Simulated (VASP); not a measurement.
Set up this calculation in VASP 6.6.1, as the native input.

```yaml
Task: single point
Functional: LDA
Potentials_or_basis: VASP PAW LDA potentials, release 64 (Tl_d, Bi_d)
Cutoff: 500 eV
k_mesh: 4 × 4 × 4
Occupations: gaussian, width 0.05 eV
Spin: no spin polarisation
Dipole_correction: no
Further_INCAR_settings: ALGO = Normal; EDIFF = 1e-06; NBANDS = 21
```

The structure of TlBi lies in POSCAR:

```
TlBi
1.0
    4.3306799138      0.0000000000      0.0000000000
    0.0000000000      4.3306799138      0.0000000000
    0.0000000000      0.0000000000      4.3306799138
Tl Bi
1 1
Direct
    0.0000000000      0.0000000000      0.0000000000
    0.5000000000      0.5000000000      0.5000000000
```

The input as run:

INCAR

```
PREC = Accurate
ENCUT = 500
EDIFF = 1E-6
ISMEAR = 0
SIGMA = 0.05
LREAL = F
LASPH = T
NELM = 120
ALGO = Normal
ISIF = 2
LWAVE = F
LCHARG = F
NBANDS = 21
GGA_COMPAT = F
```

KPOINTS

```
regular mesh
0
Gamma
  4 4 4
```

Potentials or basis: VASP PAW LDA potentials, release 64 (Tl_d, Bi_d).

Launch:

```bash
$ cat potpaw_LDA.64/Tl_d/POTCAR potpaw_LDA.64/Bi_d/POTCAR > POTCAR
$ mpirun -np 1 vasp_std > vasp.out
```

It gave:

```yaml
Pressure: -7.5 GPa
Band_gap_on_the_k_mesh: zero (bands 14 and 15 overlap by 2.11 eV)
```

Caveat: the k points lie up to 0.36 Å⁻¹ apart, too coarse for converged energies and pressures of a metal; spin-orbit coupling is left out, which moves the levels of the heavy elements.

It took 11 s on 1 thread of Intel(R) Xeon(R) Processor (Emerald Rapids), with other jobs on the host, peak memory 0.16 GiB.
